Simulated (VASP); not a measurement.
# MgO in VASP: notebook

The runs below take MgO through single point, with r2SCAN.

Everything below comes from runs of VASP 6.6.1. Logs are shortened: lines on timing, memory, paths and dates and some standing lists are left out, and cuts for length are marked.

## Step 1: The cell of the first run

The structure is monoclinic, space group C2/m (No. 12). Conventional cell: a = 5.078 Å, b = 2.973 Å, c = 2.973 Å, α = 90.00°, β = 124.10°, γ = 90.00°. Within 2.8 Å of Mg (site symmetry 2/m) lie 6 O at 2.10 Å. Within 2.8 Å of O (site symmetry 2/m) lie 6 Mg at 2.10 Å.

## Step 2: Single point, r2SCAN (shear of c along a, cell held: +3.0 %)

Contents of POSCAR:

```
MgO
1.0
    2.1022009521      2.1022009521      0.0000000000
   -2.1022009521      2.1022009521      0.0000000000
    0.0891888329      0.0891888329      4.2044019043
Mg O
2 2
Direct
    0.0000000000      0.0000000000      0.0000000000
    0.5000000000      0.5000000000      0.5000000000
    0.5000000000      0.5000000000      0.0000000000
    0.0000000000      0.0000000000      0.5000000000
```

Contents of INCAR.step1:

```
PREC = Accurate
ENCUT = 920
ISMEAR = 0
SIGMA = 0.02
LREAL = F
LASPH = T
NELM = 120
NBANDS = 24
GGA = PE
ALGO = Normal
EDIFF = 1E-5
LWAVE = T
LCHARG = F
GGA_COMPAT = F
```

Contents of INCAR.step2:

```
PREC = Accurate
ENCUT = 920
EDIFF = 1E-6
ISMEAR = 0
SIGMA = 0.02
LREAL = F
LASPH = T
NELM = 120
ALGO = Normal
ISIF = 2
LWAVE = F
LCHARG = F
METAGGA = R2SCAN
LMIXTAU = T
NBANDS = 24
ISTART = 1
GGA_COMPAT = F
```

Contents of KPOINTS:

```
Automatic mesh
0
Gamma
  8 8 6
```

Potentials or basis: VASP PAW PBE potentials, release 64 (Mg_sv, O).

Launch:

```
$ cat potpaw_PBE.64/Mg_sv/POTCAR potpaw_PBE.64/O/POTCAR > POTCAR
$ cp INCAR.step1 INCAR
$ mpirun -np 1 vasp_std > vasp.out
$ cp INCAR.step2 INCAR
$ mpirun -np 1 vasp_std > vasp.out
```

OUTCAR:

```text
PREC = Accurate
   ENCUT = 920
   EDIFF = 1E-6
   ISMEAR = 0
   LREAL = F
   LASPH = T
   NELM = 120
   ISIF = 2
   METAGGA = R2SCAN
   ISTART = 1

 ion  position               nearest neighbor table
   1  0.000  0.000  0.000-   3 2.10   3 2.10   3 2.10   3 2.10   4 2.10   4 2.10
   2  0.500  0.500  0.500-   4 2.10   4 2.10   4 2.10   4 2.10   3 2.10   3 2.10
   3  0.500  0.500  0.000-   1 2.10   1 2.10   1 2.10   1 2.10   2 2.10   2 2.10
   4  0.000  0.000  0.500-   2 2.10   2 2.10   2 2.10   2 2.10   1 2.10   1 2.10

  LATTYP: Found a simple monoclinic cell.
 ALAT       =     2.9729610973
 B/A-ratio  =     1.0000000000
 C/A-ratio  =     1.4148498154
 COS(beta)  =    -0.0299865091

  Lattice vectors:

 A1 = (   2.1022009521,   2.1022009521,   0.0000000000)
 A2 = (   2.1022009521,  -2.1022009521,   0.0000000000)
 A3 = (  -0.0891888329,  -0.0891888329,  -4.2044019043)

Analysis of symmetry for initial positions (statically):
=====================================================================
 Subroutine PRICEL returns following result:

  LATTYP: Found a base centered monoclinic cell.
 ALAT       =     5.0775418223
 B/A-ratio  =     0.5855118877
 C/A-ratio  =     0.5855118877
 COS(beta)  =    -0.5606707221

  Lattice vectors:

 A1 = (  -2.0576065357,   0.0445944165,   2.1022009522)
 A2 = (   0.0445944165,  -2.0576065357,   2.1022009522)
 A3 = (   2.1022009521,   2.1022009521,  -0.0000000000)

   2 primitive cells build up your supercell.

 Routine SETGRP: Setting up the symmetry group for a
 simple monoclinic supercell.

 Subroutine GETGRP returns: Found  4 space group operations
 (whereof  4 operations were pure point group operations)
 out of a pool of  4 trial point group operations.

The static configuration has the point symmetry C_2h.

Analysis of symmetry for dynamics (positions and initial velocities):
=====================================================================
 Subroutine PRICEL returns following result:

  LATTYP: Found a base centered monoclinic cell.
 ALAT       =     5.0775418223
 B/A-ratio  =     0.5855118877
 C/A-ratio  =     0.5855118877
 COS(beta)  =    -0.5606707221

  Lattice vectors:

[... 105 lines left out ...]
   ISTART =      1    job   : 0-new  1-cont  2-samecut
   ICHARG =      0    charge: 1-file 2-atom 10-const
   ISPIN  =      1    spin polarized calculation?
   LNONCOLLINEAR =      F non collinear calculations
   LSORBIT =      F    spin-orbit coupling
   LASPH  =      T    aspherical Exc in radial PAW
   ENCUT  =  920.0 eV  67.62 Ry    8.22 a.u.   7.35  7.35 10.40*2*pi/ulx,y,z
   NELM   =    120;   NELMIN=  2; NELMDL=  0     # of ELM steps
   EDIFF  = 0.1E-05   stopping-criterion for ELM
   LREAL  =      F    real-space projection
   EDIFFG = 0.1E-04   stopping-criterion for IOM
   NSW    =      0    number of steps for IOM
   IBRION =     -1    ionic relax: 0-MD 1-quasi-New 2-CG
   NFREE  =      0    steps in history (QN), initial steepest desc. (CG)
   ISIF   =      2    stress and relaxation
   ISYM   =      2    0-nonsym 1-usesym 2-fastsym
   POTIM  = 0.5000    time-step for ionic-motion
   TEBEG  =    0.0;   TEEND  =   0.0 temperature during run
   PSTRESS=    0.0 pullay stress
   NELECT =      32.0000    total number of electrons
   NUPDOWN=      -1.0000    fix difference up-down
   EMIN   =  10.00;   EMAX   =-10.00  energy-range for DOS
   EFERMI =   0.00;   METHOD = LEGACY
   ISMEAR =     0;   SIGMA  =   0.02  broadening in eV -4-tet -1-fermi 0-gaus
   EFERMI_NEDOS =   21; number of points for ismear=-14 and -15
   IALGO  =     38    algorithm
   IMIX   =      4    mixing-type and parameters
     AMIX     =   0.40;   BMIX     =  1.00
     AMIX_MAG =   1.60;   BMIX_MAG =  1.00
  volume/ion in A,a.u.               =       9.29        62.69
  Fermi-wavevector in a.u.,A,eV,Ry     =   1.557509  2.943265 33.005484  2.425835
  Thomas-Fermi vector in A             =   2.661149
   LORBIT       =      0    0 simple, 1 ext, 2 COOP (PROOUT), +10 PAW based schemes
   METAGGA = R2SCAN    functional components
   LHFCALC =     F    Hartree Fock is set to
   AEXX    =    0.0000 exact exchange contribution
   IVDW    =     0    specifies the selected vdW correction
   LEPSILON=     F    determine dielectric tensor
   LRPA    =     F    only Hartree local field effects (RPA)
 non-spin polarized calculation
 Gauss-broadening in eV      SIGMA  =   0.02
  energy-cutoff  :      920.00
  volume of cell :       37.16
 maximum number of plane-waves:      2379
 NGX is ok and might be reduce to    30

 number of electron      31.9999974 magnetization

 Free energy of the ion-electron system (eV)
  ---------------------------------------------------
  ext. energy  EPLUGINS =         0.00000000
  ---------------------------------------------------
  free energy    TOTEN  =       -32.29456164 eV

  energy without entropy =      -32.29456164  energy(sigma->0) =      -32.29456164

 E-fermi :   3.0385     XC(G=0): -12.0721

 val. band max:        2.6610623694   @ k =   0.0000   0.0000   0.0000
 cond. band min:       8.2338451076   @ k =   0.0000   0.0000   0.0000
 fundamental gap:      5.5727827382
 Fermi energy:         3.0385111352

 k-point     1 :       0.0000    0.0000    0.0000
  band No.  band energies     occupation
      1     -72.4107      2.00000
      2     -72.3994      2.00000
      3     -37.5726      2.00000
      4     -37.5248      2.00000
      5     -37.5217      2.00000
      6     -37.5028      2.00000
[... 637 lines left out ...]
     23      22.4146      0.00000
     24      22.4146      0.00000

 [... further k-points ...]

------------------------ aborting loop because EDIFF is reached ----------------------------------------

  FORCE on cell =-STRESS in cart. coord.  units (eV):
  Direction    XX          YY          ZZ          XY          YZ          ZX
  --------------------------------------------------------------------------------------
  -------------------------------------------------------------------------------------
  Total        0.1436795      0.1436795      0.1727058     -0.0512173     -0.7768686     -0.7768687
  in kB        6.1947355      6.1947355      7.4462008     -2.2082331    -33.4946528    -33.4946557
  external PRESSURE =       6.6118906 kB  Pullay stress =       0.0000000 kB

 VOLUME and BASIS-vectors are now :
 -----------------------------------------------------------------------------
  energy-cutoff  :      920.00
  volume of cell :       37.16
      direct lattice vectors                 reciprocal lattice vectors
     2.102200952  2.102200952  0.000000000     0.237845958  0.237845958 -0.010090949
    -2.102200952  2.102200952  0.000000000    -0.237845958  0.237845958  0.000000000
     0.089188833  0.089188833  4.204401904     0.000000000  0.000000000  0.237845958

 POSITION                                       TOTAL-FORCE (eV/Angst)
 -----------------------------------------------------------------------------------
      0.00000      0.00000      0.00000        -0.000000      0.000000      0.000000
      0.04459      2.14680      2.10220         0.000000     -0.000000     -0.000000
      0.00000      2.10220      0.00000         0.000000      0.000000      0.000000
      0.04459      0.04459      2.10220        -0.000000      0.000000      0.000000
 -----------------------------------------------------------------------------------
    total drift:                               -0.000000      0.000000      0.000000

  FREE ENERGIE OF THE ION-ELECTRON SYSTEM (eV)
  ---------------------------------------------------
  free  energy   TOTEN  =       -32.2945616420 eV

  energy  without entropy=      -32.2945616420  energy(sigma->0) =      -32.29456164
```

OUTCAR.step1:

```text
PREC = Accurate
   ENCUT = 920
   ISMEAR = 0
   LREAL = F
[... 902 lines left out ...]
      0.00000      0.00000      0.00000        -0.000000     -0.000000     -0.000000
      0.04459      2.14680      2.10220        -0.000000     -0.000000      0.000000
      0.00000      2.10220      0.00000         0.000000      0.000000     -0.000000
      0.04459      0.04459      2.10220         0.000000      0.000000     -0.000000
 -----------------------------------------------------------------------------------
    total drift:                               -0.000000      0.000000      0.000000

  FREE ENERGIE OF THE ION-ELECTRON SYSTEM (eV)
  ---------------------------------------------------
  free  energy   TOTEN  =       -23.7246909505 eV

  energy  without entropy=      -23.7246909505  energy(sigma->0) =      -23.72469095
```

OSZICAR.step1:

```text
N       E                     dE             d eps       ncg     rms          rms(c)
DAV:   1     0.444275113055E+03    0.44428E+03   -0.28023E+04  6240   0.237E+03
DAV:   2     0.291976415705E+01   -0.44136E+03   -0.42242E+03  7200   0.614E+02
DAV:   3    -0.252216274857E+02   -0.28141E+02   -0.27708E+02 10240   0.134E+02
DAV:   4    -0.268775582646E+02   -0.16559E+01   -0.16512E+01  6656   0.272E+01
DAV:   5    -0.269401638228E+02   -0.62606E-01   -0.62602E-01  7392   0.405E+00    0.122E+01
DAV:   6    -0.237634200494E+02    0.31767E+01   -0.78072E+00  6840   0.188E+01    0.408E+00
DAV:   7    -0.237453391547E+02    0.18081E-01   -0.36156E-01  7824   0.449E+00    0.240E+00
DAV:   8    -0.237259975730E+02    0.19342E-01   -0.76355E-02  7016   0.262E+00    0.349E-01
DAV:   9    -0.237243005655E+02    0.16970E-02   -0.92679E-03  7696   0.670E-01    0.145E-01
DAV:  10    -0.237247023094E+02   -0.40174E-03   -0.95968E-04  7008   0.244E-01    0.510E-02
DAV:  11    -0.237246914402E+02    0.10869E-04   -0.62067E-05  6712   0.560E-02    0.104E-02
DAV:  12    -0.237246909505E+02    0.48976E-06   -0.11550E-06  3776   0.111E-02
   1 F= -.23724691E+02 E0= -.23724691E+02  d E =-.201499E-33
```

Wall time 9.5 min (1 thread of Intel Xeon Platinum 8488C (Sapphire Rapids), shared host); peak memory 0.35 GiB.

Results:

```
Free energy            : -32.2946 eV
Pressure               : 0.7 GPa
Band gap on the k mesh : 5.57 eV
```

Stress tensor (GPa, compression positive):
```
 0.62 -0.22 -3.35
-0.22  0.62 -3.35
-3.35 -3.35  0.74
```

Caveat: the cell differs from its parent crystal (shear of c along a, cell held: +3.0 %); the PAW data sets were made with another functional, which shifts forces and pressure a little.

## Step 3: Single point, r2SCAN

Contents of POSCAR:

```
MgO
1.0
    2.1022009534      2.1022009534      0.0000000000
   -2.1022009534      2.1022009534      0.0000000000
    0.0000000000      0.0000000000      4.2044019069
Mg O
2 2
Direct
    0.0000000000      0.0000000000      0.0000000000
    0.5000000000      0.5000000000      0.5000000000
    0.5000000000      0.5000000000      0.0000000000
    0.0000000000      0.0000000000      0.5000000000
```

Contents of INCAR.step1:

```
SYSTEM = MgO
PREC = Accurate
ENCUT = 920
ISMEAR = 0
SIGMA = 0.02
LREAL = .False.
LASPH = .True.
NELM = 120
NBANDS = 24
GGA = PE
ALGO = Normal
EDIFF = 1E-5
LWAVE = .True.
LCHARG = .False.
GGA_COMPAT = .False.
```

Contents of INCAR.step2:

```
SYSTEM = MgO
PREC = Accurate
ENCUT = 920
EDIFF = 1E-6
ISMEAR = 0
SIGMA = 0.02
LREAL = .False.
LASPH = .True.
NELM = 120
ALGO = Normal
ISIF = 2
LWAVE = .False.
LCHARG = .False.
METAGGA = R2SCAN
LMIXTAU = .True.
NBANDS = 24
ISTART = 1
GGA_COMPAT = .False.
```

Contents of KPOINTS:

```
Automatic mesh
0
Gamma
  8 8 6
  0 0 0
```

Potentials or basis: VASP PAW PBE potentials, release 64 (Mg_sv, O).

Launch:

```
$ cat potpaw_PBE.64/Mg_sv/POTCAR potpaw_PBE.64/O/POTCAR > POTCAR
$ cp INCAR.step1 INCAR
$ mpirun -np 1 vasp_std > vasp.out
$ cp INCAR.step2 INCAR
$ mpirun -np 1 vasp_std > vasp.out
```

It took 4.2 min on 1 thread of Intel Xeon Platinum 8375C at 2.90GHz (Ice Lake), shared host; peak memory 0.26 GiB.

It converged, with:

```yaml
Free_energy: -32.3111 eV
Pressure: 0.7 GPa
Band_gap_on_the_k_mesh: 5.70 eV
```

Levels at points of the mesh, in eV from the valence-band top:
| k point | band 14 | band 15 | band 16 | band 17 | band 18 | band 19 |
| --- | --- | --- | --- | --- | --- | --- |
| (0.00, 0.00, 0.00) | 0.00 | 0.00 | 0.00 | 5.70 | 10.05 | 11.21 |
| (0.50, 0.00, 0.00) | -2.00 | -0.68 | -0.68 | 10.53 | 10.53 | 12.88 |
| (0.50, 0.50, 0.00) | -1.37 | -1.37 | -1.37 | 10.05 | 10.05 | 11.21 |
| (0.00, 0.00, 0.50) | -0.75 | -0.75 | -0.75 | 9.10 | 9.10 | 12.15 |
| (0.50, 0.00, 0.50) | -0.68 | -0.68 | -0.68 | 8.87 | 8.87 | 13.90 |
| (0.50, 0.50, 0.50) | -2.96 | -1.78 | -1.78 | 12.75 | 12.75 | 12.75 |

Caveat: the PAW data sets were made with another functional, which shifts forces and pressure a little.
